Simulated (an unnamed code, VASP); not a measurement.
TiBH in VASP and in the unnamed code

```
Ti B H
1.0
     3.05245    0.00000    0.00000
    -1.52622    2.64350    0.00000
     0.00000    0.00000    5.81850
Ti B H
2 2 2
Direct
  0.00000 0.00000 0.73569
  0.00000 0.00000 0.26431
  0.33333 0.66667 0.00000
  0.66667 0.33333 0.00000
  0.33333 0.66667 0.50000
  0.66667 0.33333 0.50000
```

Alike in both runs: functional PBE; k mesh 15 × 15 × 8; occupations gaussian, width 0.1 eV; no spin polarisation.

The unnamed code relaxed the structure, and its values are those at the end. VASP's run is a single point on that final structure, the one shown.

|  | VASP | unnamed code |
| --- | --- | --- |
| version | VASP 6.6.1 | unnamed code |
| potentials or method | VASP PAW PBE potentials, release 64 (Ti_sv, B, H) | scalar-relativistic, plane waves, PAW |
| plane-wave cutoff (eV) | 520 | 420 |
| valence electrons in the cell | 32 | 32 |

|  | VASP | unnamed code | unnamed code less VASP |
| --- | --- | --- | --- |
| gap on the k mesh at the Fermi level (eV) | none | none | - |
| pressure (GPa) | 0.0 | 0.0 | -0.05 |
| rms of the force components (eV/Å) | 0.007 | 0.000 | -0.0070 |

A gap of «none» marks a metal or a gap that the smearing closes.

Cost of the runs:

|  | VASP | unnamed code |
| --- | --- | --- |
| wall time | not given | 34 s |
| run on | 1 core | 1 thread |
| processor | Intel Xeon 6975P-C (Granite Rapids) | Arm Neoverse V1 |
| launch command | `mpirun -np 1 vasp_std > vasp.out` | `dft run input.yaml --threads 1 --pin off --max-ram 2048MiB --backend cpu --events-out ev --progress --plain --runs-dir out` |

Each run was timed once on a host shared with other jobs, which can slow it. The unnamed code's time covers its whole relaxation, of 4 steps. The unnamed code was a development build.
